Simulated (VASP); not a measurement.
# Al7InAs8 (F-43m) in VASP: a series of runs

The runs below take Al7InAs8 through single point, relaxation of cell and atoms, with PBEsol.

Program: VASP 6.6.1. These are calculated values, not measurements. Logs are shortened: lines on timing, memory, paths and dates and some standing lists are left out, and cuts for length are marked.

**1. The cell of the first run**

Symmetry: F-43m, No. 216, cubic system. The conventional cell has a = 11.448 Å, b = 11.448 Å, c = 11.448 Å, α = 90.00°, β = 90.00°, γ = 90.00°. Within 3.4 Å of In (site symmetry -43m) lie 4 As at 2.58 Å. Al (site symmetry 2mm) has 4 As at 2.45 to 2.48 Å within 3.2 Å. Within 3.3 Å of Al (site symmetry -43m) lie 4 As at 2.48 Å. Within 3.2 Å of As (site symmetry 3m) lie 3 Al at 2.45 Å and 1 In at 2.58 Å. Within 3.3 Å of As (site symmetry 3m) lie 4 Al at 2.48 Å.

**2. Single point, PBEsol**

INCAR reads:

```
SYSTEM = Al7InAs8
PREC     = Accurate       ! precision mode
ENCUT    = 520            ! plane-wave cutoff, eV
EDIFF    = 1E-6           ! SCF threshold, eV
ISMEAR   = 0              ! smearing method
SIGMA    = 0.02           ! smearing width, eV
LREAL    = Auto         
LASPH    = .TRUE.         ! aspherical terms in the spheres
NELM     = 100            ! most SCF steps
ALGO     = Normal         ! electronic algorithm
ISIF     = 2              ! what is computed and relaxed
LWAVE    = .FALSE.        ! write WAVECAR
LCHARG   = .FALSE.        ! write CHGCAR
GGA      = PS             ! functional
NBANDS   = 51             ! bands
```

KPOINTS reads:

```
Automatic mesh
0
G
  4 4 4
  0 0 0
```

POSCAR reads:

```
Al7InAs8
1.0
    5.7238382092     -5.7238382092      0.0000000000
    5.7238382092      0.0000000000      5.7238382092
    0.0000000000     -5.7238382092      5.7238382092
In Al As
1 7 8
Direct
    0.5000000000      0.0000000000      0.0000000000
    0.5004298042      0.0004298042      0.4995701958
    0.5004298042      0.4995701958      0.0004298042
    0.5004298042      0.4995701958      0.4995701958
   -0.0004298042      0.0004298042      0.0004298042
   -0.0004298042      0.0004298042      0.4995701958
   -0.0004298042      0.4995701958      0.0004298042
    0.0000000000      0.5000000000      0.5000000000
    0.3697064446      0.3908806662      0.8697064446
    0.3749564741      0.3750145086      0.3750145086
    0.3697064446      0.8697064446      0.8697064446
    0.3697064446      0.8697064446      0.3908806662
    0.8750145086      0.3750145086      0.8749564741
    0.8750145086      0.3750145086      0.3750145086
    0.8908806662      0.8697064446      0.8697064446
    0.8750145086      0.8749564741      0.3750145086
```

Potentials or basis: VASP PAW PBE potentials, release 64 (In_d, Al, As).

Command:

```sh
$ cat potpaw_PBE.64/In_d/POTCAR potpaw_PBE.64/Al/POTCAR potpaw_PBE.64/As/POTCAR > POTCAR
$ mpirun -np 1 vasp_std > vasp.out
```

OUTCAR:

```text
SYSTEM = Al7InAs8
   PREC = Accurate
   ENCUT = 520
   EDIFF = 1E-6
   ISMEAR = 0
   LREAL = Auto
   LASPH = .TRUE.
   NELM = 100
   ISIF = 2
   GGA = PS

 ion  position               nearest neighbor table
   1  0.500  0.000  0.000-   9 2.58  12 2.58  15 2.58  11 2.58
   2  0.500  0.000  0.500-  11 2.45  12 2.45  10 2.48  16 2.48
   3  0.500  0.500  0.000-  11 2.45   9 2.45  10 2.48  13 2.48
   4  0.500  0.500  0.500-   9 2.45  12 2.45  14 2.48  10 2.48
   5  1.000  0.000  0.000-  11 2.45  15 2.45  13 2.48  16 2.48
   6  1.000  0.000  0.500-  12 2.45  15 2.45  14 2.48  16 2.48
[... 8 lines left out ...]
  15  0.891  0.870  0.870-   6 2.45   7 2.45   5 2.45   1 2.58
  16  0.875  0.875  0.375-   5 2.48   2 2.48   6 2.48   8 2.48

  LATTYP: Found a face centered cubic cell.
 ALAT       =    11.4476764184

  Lattice vectors:

 A1 = (   5.7238382092,  -5.7238382092,   0.0000000000)
 A2 = (   5.7238382092,   0.0000000000,   5.7238382092)
 A3 = (   0.0000000000,  -5.7238382092,   5.7238382092)

Analysis of symmetry for initial positions (statically):
=====================================================================
 Subroutine PRICEL returns:
 Original cell was already a primitive cell.

 Routine SETGRP: Setting up the symmetry group for a
 face centered cubic supercell.

 Subroutine GETGRP returns: Found 24 space group operations
 (whereof  4 operations were pure point group operations)
 out of a pool of 48 trial point group operations.

The static configuration has the point symmetry C_2v.
 The point group associated with its full space group is T_d .

Analysis of symmetry for dynamics (positions and initial velocities):
=====================================================================
 Subroutine PRICEL returns:
 Original cell was already a primitive cell.

 Routine SETGRP: Setting up the symmetry group for a
 face centered cubic supercell.

 Subroutine GETGRP returns: Found 24 space group operations
 (whereof  4 operations were pure point group operations)
 out of a pool of 48 trial point group operations.

The dynamic configuration has the point symmetry C_2v.
 The point group associated with its full space group is T_d .

 Subroutine INISYM returns: Found 24 space group operations
 (whereof  4 operations are pure point group operations),
 and found     1 'primitive' translations

----------------------------------------------------------------------------------------

                                     Primitive cell

  volume of cell :     375.0525

  direct lattice vectors                    reciprocal lattice vectors
     5.723838209 -5.723838209  0.000000000     0.087353972 -0.087353972 -0.087353972
     5.723838209  0.000000000  5.723838209     0.087353972  0.087353972  0.087353972
     0.000000000 -5.723838209  5.723838209    -0.087353972 -0.087353972  0.087353972

  length of vectors
     8.094729624  8.094729624  8.094729624     0.151301517  0.151301517  0.151301517

  position of ions in fractional coordinates (direct lattice)
     0.500000000  0.000000000  0.000000000
     0.500429804  0.000429804  0.499570196
     0.500429804  0.499570196  0.000429804
     0.500429804  0.499570196  0.499570196
     0.999570196  0.000429804  0.000429804
     0.999570196  0.000429804  0.499570196
[... 8 lines left out ...]
     0.890880666  0.869706445  0.869706445
     0.875014509  0.874956474  0.375014509

  ion indices of the primitive-cell ions
   primitive index   ion index
                 1           1
                 2           2
                 3           3
                 4           4
                 5           5
                 6           6
[... 8 lines left out ...]
                15          15
                16          16

----------------------------------------------------------------------------------------

 KPOINTS: Automatic mesh

Automatic generation of k-mesh.
 Grid dimensions read from file:
 generate k-points for:    4    4    4

 Generating k-lattice:

  Cartesian coordinates                     Fractional coordinates (reciprocal lattice)
     0.021838493 -0.021838493 -0.021838493     0.250000000  0.000000000  0.000000000
     0.021838493  0.021838493  0.021838493     0.000000000  0.250000000  0.000000000
    -0.021838493 -0.021838493  0.021838493     0.000000000  0.000000000  0.250000000

  Length of vectors
     0.037825379  0.037825379  0.037825379

  Shift w.r.t. Gamma in fractional coordinates (k-lattice)
     0.000000000  0.000000000  0.000000000

 Subroutine IBZKPT returns following result:
 ===========================================

 Found      8 irreducible k-points:

 Following reciprocal coordinates:
            Coordinates               Weight
  0.000000  0.000000  0.000000      1.000000
  0.250000  0.000000  0.000000      8.000000
  0.500000  0.000000  0.000000      4.000000
  0.250000  0.250000  0.000000      6.000000
  0.500000  0.250000  0.000000     24.000000
 -0.250000  0.250000  0.000000     12.000000
  0.500000  0.500000  0.000000      3.000000
 -0.250000  0.500000  0.250000      6.000000
   k-points           NKPTS =      8   k-points in BZ     NKDIM =      8   number of bands    NBANDS=     51
   number of dos      NEDOS =    301   number of ions     NIONS =     16
   total plane-waves  NPLWV = 216000
   dimension x,y,z NGX =    60 NGY =   60 NGZ =   60
   dimension x,y,z NGXF=   120 NGYF=  120 NGZF=  120
   ions per type =               1   7   8
   NGX,Y,Z   is equivalent  to a cutoff of  12.32, 12.32, 12.32 a.u.
   NGXF,Y,Z  is equivalent  to a cutoff of  24.65, 24.65, 24.65 a.u.
 SYSTEM =  Al7InAs8
   PREC   = accura    normal or accurate (medium, high low for compatibility)
   ISTART =      0    job   : 0-new  1-cont  2-samecut
   ICHARG =      2    charge: 1-file 2-atom 10-const
   ISPIN  =      1    spin polarized calculation?
   LNONCOLLINEAR =      F non collinear calculations
   LSORBIT =      F    spin-orbit coupling
   LASPH  =      T    aspherical Exc in radial PAW
   ENCUT  =  520.0 eV  38.22 Ry    6.18 a.u.  15.05 15.05 15.05*2*pi/ulx,y,z
   NELM   =    100;   NELMIN=  2; NELMDL= -5     # of ELM steps
   EDIFF  = 0.1E-05   stopping-criterion for ELM
   LREAL  =      T    real-space projection
   EDIFFG = 0.1E-04   stopping-criterion for IOM
   NSW    =      0    number of steps for IOM
   IBRION =     -1    ionic relax: 0-MD 1-quasi-New 2-CG
   NFREE  =      0    steps in history (QN), initial steepest desc. (CG)
   ISIF   =      2    stress and relaxation
   ISYM   =      2    0-nonsym 1-usesym 2-fastsym
   POTIM  = 0.5000    time-step for ionic-motion
   TEBEG  =    0.0;   TEEND  =   0.0 temperature during run
   PSTRESS=    0.0 pullay stress
   NELECT =      74.0000    total number of electrons
   NUPDOWN=      -1.0000    fix difference up-down
   EMIN   =  10.00;   EMAX   =-10.00  energy-range for DOS
   EFERMI =   0.00;   METHOD = LEGACY
   ISMEAR =     0;   SIGMA  =   0.02  broadening in eV -4-tet -1-fermi 0-gaus
   EFERMI_NEDOS =   21; number of points for ismear=-14 and -15
   IALGO  =     38    algorithm
   IMIX   =      4    mixing-type and parameters
     AMIX     =   0.40;   BMIX     =  1.00
     AMIX_MAG =   1.60;   BMIX_MAG =  1.00
  volume/ion in A,a.u.               =      23.44       158.19
  Fermi-wavevector in a.u.,A,eV,Ry     =   0.953063  1.801027 12.358555  0.908328
  Thomas-Fermi vector in A             =   2.081683
   LORBIT       =      0    0 simple, 1 ext, 2 COOP (PROOUT), +10 PAW based schemes
   GGA     = PS    functional components
   LHFCALC =     F    Hartree Fock is set to
   AEXX    =    0.0000 exact exchange contribution
   IVDW    =     0    specifies the selected vdW correction
   LEPSILON=     F    determine dielectric tensor
   LRPA    =     F    only Hartree local field effects (RPA)
 non-spin polarized calculation
 Gauss-broadening in eV      SIGMA  =   0.02
  energy-cutoff  :      520.00
  volume of cell :      375.05
 maximum number of plane-waves:     10140
   NGX = 31   NGY = 31   NGZ = 31

 number of electron      73.9999993 magnetization

 Free energy of the ion-electron system (eV)
  ---------------------------------------------------
  ext. energy  EPLUGINS =         0.00000000
  ---------------------------------------------------
  free energy    TOTEN  =       -78.82317895 eV

  energy without entropy =      -78.82317895  energy(sigma->0) =      -78.82317895

 E-fermi :   3.9441     XC(G=0):  -9.1899

 val. band max:        3.8569227929   @ k =   0.0000   0.0000   0.0000
 cond. band min:       5.1857501161   @ k =   0.0000   0.0000   0.0000
 fundamental gap:      1.3288273233
 Fermi energy:         3.9441280722

 k-point     1 :       0.0000    0.0000    0.0000
  band No.  band energies     occupation
      1     -10.1109      2.00000
      2     -10.1109      2.00000
      3     -10.1109      2.00000
      4      -9.9535      2.00000
      5      -9.9535      2.00000
      6      -8.0173      2.00000
[... 41 lines left out ...]
     48       6.1407      0.00000
     49       7.9965      0.00000

 k-point     2 :       0.2500    0.0000    0.0000
  band No.  band energies     occupation
      1     -10.1122      2.00000
      2     -10.1105      2.00000
      3     -10.1105      2.00000
      4      -9.9535      2.00000
      5      -9.9535      2.00000
      6      -7.8631      2.00000
[... 41 lines left out ...]
     48       6.8994      0.00000
     49       8.1280      0.00000

 k-point     3 :       0.5000    0.0000    0.0000
  band No.  band energies     occupation
      1     -10.1136      2.00000
      2     -10.1102      2.00000
      3     -10.1102      2.00000
      4      -9.9535      2.00000
      5      -9.9535      2.00000
      6      -7.4440      2.00000
[... 41 lines left out ...]
     48       8.6908      0.00000
     49       8.6959      0.00000

 k-point     4 :       0.2500    0.2500    0.0000
  band No.  band energies     occupation
      1     -10.1129      2.00000
      2     -10.1103      2.00000
      3     -10.1103      2.00000
      4      -9.9535      2.00000
      5      -9.9534      2.00000
      6      -7.8115      2.00000
[... 41 lines left out ...]
     48       7.1762      0.00000
     49       7.3806      0.00000

 k-point     5 :       0.5000    0.2500    0.0000
  band No.  band energies     occupation
      1     -10.1143      2.00000
      2     -10.1099      2.00000
      3     -10.1099      2.00000
      4      -9.9535      2.00000
      5      -9.9534      2.00000
      6      -7.4740      2.00000
[... 41 lines left out ...]
     48       8.0363      0.00000
     49       8.2420      0.00000

 k-point     6 :      -0.2500    0.2500    0.0000
  band No.  band energies     occupation
      1     -10.1138      2.00000
      2     -10.1102      2.00000
      3     -10.1100      2.00000
      4      -9.9535      2.00000
      5      -9.9535      2.00000
      6      -7.6169      2.00000
[... 41 lines left out ...]
     48       7.8659      0.00000
     49       7.9671      0.00000

 k-point     7 :       0.5000    0.5000    0.0000
  band No.  band energies     occupation
      1     -10.1149      2.00000
      2     -10.1097      2.00000
      3     -10.1097      2.00000
      4      -9.9536      2.00000
      5      -9.9533      2.00000
      6      -7.2449      2.00000
[... 41 lines left out ...]
     48       9.2340      0.00000
     49       9.2509      0.00000

 k-point     8 :      -0.2500    0.5000    0.2500
  band No.  band energies     occupation
      1     -10.1149      2.00000
      2     -10.1097      2.00000
      3     -10.1097      2.00000
      4      -9.9535      2.00000
      5      -9.9534      2.00000
      6      -7.0938      2.00000
[... 41 lines left out ...]
     48       7.8723      0.00000
     49       7.9544      0.00000
 [bands above 49 left out]

------------------------ aborting loop because EDIFF is reached ----------------------------------------

  FORCE on cell =-STRESS in cart. coord.  units (eV):
  Direction    XX          YY          ZZ          XY          YZ          ZX
  --------------------------------------------------------------------------------------
  -------------------------------------------------------------------------------------
  Total        0.5693074      0.5693074      0.5693074      0.0000000      0.0000000      0.0000000
  in kB        2.4320101      2.4320101      2.4320101      0.0000000      0.0000000      0.0000000
  external PRESSURE =       2.4320101 kB  Pullay stress =       0.0000000 kB

 VOLUME and BASIS-vectors are now :
 -----------------------------------------------------------------------------
  energy-cutoff  :      520.00
  volume of cell :      375.05
      direct lattice vectors                 reciprocal lattice vectors
     5.723838209 -5.723838209  0.000000000     0.087353972 -0.087353972 -0.087353972
     5.723838209  0.000000000  5.723838209     0.087353972  0.087353972  0.087353972
     0.000000000 -5.723838209  5.723838209    -0.087353972 -0.087353972  0.087353972

 POSITION                                       TOTAL-FORCE (eV/Angst)
 -----------------------------------------------------------------------------------
      2.86192     -2.86192      0.00000         0.000000     -0.000000      0.000000
      2.86684     -5.72384      2.86192         0.000160     -0.000000      0.000000
      5.72384     -2.86684      2.86192         0.000000     -0.000160      0.000000
      5.72384     -5.72384      5.71892         0.000000     -0.000000     -0.000160
      5.72384     -5.72384      0.00492         0.000000     -0.000000      0.000160
      5.72384     -8.58084      2.86192         0.000000      0.000160      0.000000
[... 8 lines left out ...]
     10.07732    -10.07732      9.95612        -0.005463      0.005463      0.005463
     10.01655     -7.15496      7.15463         0.000586      0.000586      0.000586
 -----------------------------------------------------------------------------------
    total drift:                                0.000001     -0.000001      0.000001

  FREE ENERGIE OF THE ION-ELECTRON SYSTEM (eV)
  ---------------------------------------------------
  free  energy   TOTEN  =       -78.8231789464 eV

  energy  without entropy=      -78.8231789464  energy(sigma->0) =      -78.82317895
```

Run time: 2.3 min. Hardware: 1 thread of Intel Xeon 6975P-C (Granite Rapids), shared host; peak memory 0.51 GiB.

Results:

```
Free energy            : -78.8232 eV
Pressure               : 0.2 GPa
Largest force          : 0.009 eV/Å
Band gap on the k mesh : 1.33 eV, direct
```

Forces on the atoms (eV/Å):
```
In   0.000  0.000  0.000
Al   0.000  0.000  0.000
Al   0.000  0.000  0.000
Al   0.000  0.000  0.000
Al   0.000  0.000  0.000
Al   0.000  0.000  0.000
Al   0.000  0.000  0.000
Al   0.000  0.000  0.000
As  -0.005 -0.005 -0.005
As   0.001 -0.001 -0.001
As   0.005 -0.005  0.005
As   0.005  0.005 -0.005
As  -0.001 -0.001  0.001
As  -0.001  0.001 -0.001
As  -0.005  0.005  0.005
As   0.001  0.001  0.001
```

Levels at points of the mesh, in eV from the valence-band top:
| k point | band 33 | band 34 | band 35 | band 36 | band 37 | band 38 | band 39 | band 40 | band 41 | band 42 |
| --- | --- | --- | --- | --- | --- | --- | --- | --- | --- | --- |
| (0.00, 0.00, 0.00) | -0.75 | -0.75 | 0.00 | 0.00 | 0.00 | 1.33 | 1.33 | 1.33 | 1.56 | 1.65 |
| (0.50, 0.00, 0.00) | -1.57 | -0.62 | -0.62 | -0.37 | -0.37 | 2.25 | 2.28 | 2.30 | 2.33 | 2.33 |
| (0.50, 0.50, 0.00) | -1.34 | -1.12 | -0.93 | -0.79 | -0.79 | 2.37 | 2.45 | 3.11 | 3.11 | 3.18 |

Caveat: the PAW data sets were made with another functional, which shifts forces and pressure a little; spin-orbit coupling is left out, which moves the levels of the heavy elements.

**3. Single point, PBEsol**

INCAR reads:

```
ALGO = Normal
EDIFF = 1E-7
ENCUT = 520
GGA = PS
ISIF = 2
ISMEAR = 0
LASPH = T
LCHARG = F
LREAL = Auto
LWAVE = F
NBANDS = 51
NELM = 100
PREC = Accurate
SIGMA = 0.02
```

KPOINTS reads:

```
k-points
0
Gamma
  4 4 4
```

POSCAR is that of step 2.

Potentials or basis: VASP PAW PBE potentials, release 64 (In_d, Al, As).

Command:

```sh
$ cat potpaw_PBE.64/In_d/POTCAR potpaw_PBE.64/Al/POTCAR potpaw_PBE.64/As/POTCAR > POTCAR
$ mpirun -np 1 vasp_std > vasp.out
```

Wall time 2.2 min (1 thread of Intel Xeon 6975P-C (Granite Rapids), shared host); peak memory 0.52 GiB.

Results (log left out):

```
Free energy            : -78.8232 eV
Pressure               : 0.2 GPa
Largest force          : 0.010 eV/Å
Band gap on the k mesh : 1.33 eV, direct
```

Forces in eV/Å, atoms in the order of the input:
```
In   0.000  0.000  0.000
Al   0.000  0.000  0.000
Al   0.000  0.000  0.000
Al   0.000  0.000  0.000
Al   0.000  0.000  0.000
Al   0.000  0.000  0.000
Al   0.000  0.000  0.000
Al   0.000  0.000  0.000
As  -0.006 -0.006 -0.006
As   0.001 -0.001 -0.001
As   0.006 -0.006  0.006
As   0.006  0.006 -0.006
As  -0.001 -0.001  0.001
As  -0.001  0.001 -0.001
As  -0.006  0.006  0.006
As   0.001  0.001  0.001
```

Levels at points of the mesh, in eV from the valence-band top:
```
           k point  band 33  band 34  band 35  band 36  band 37  band 38  band 39  band 40  band 41  band 42
(0.00, 0.00, 0.00)    -0.75    -0.75     0.00     0.00     0.00     1.33     1.33     1.33     1.56     1.65
(0.50, 0.00, 0.00)    -1.57    -0.62    -0.62    -0.37    -0.37     2.25     2.28     2.30     2.33     2.33
(0.50, 0.50, 0.00)    -1.34    -1.12    -0.93    -0.79    -0.79     2.37     2.45     3.11     3.11     3.18
```

Caveat: the PAW data sets were made with another functional, which shifts forces and pressure a little; spin-orbit coupling is left out, which moves the levels of the heavy elements. A k mesh can miss the band edges.

[end of part 1 of 2]
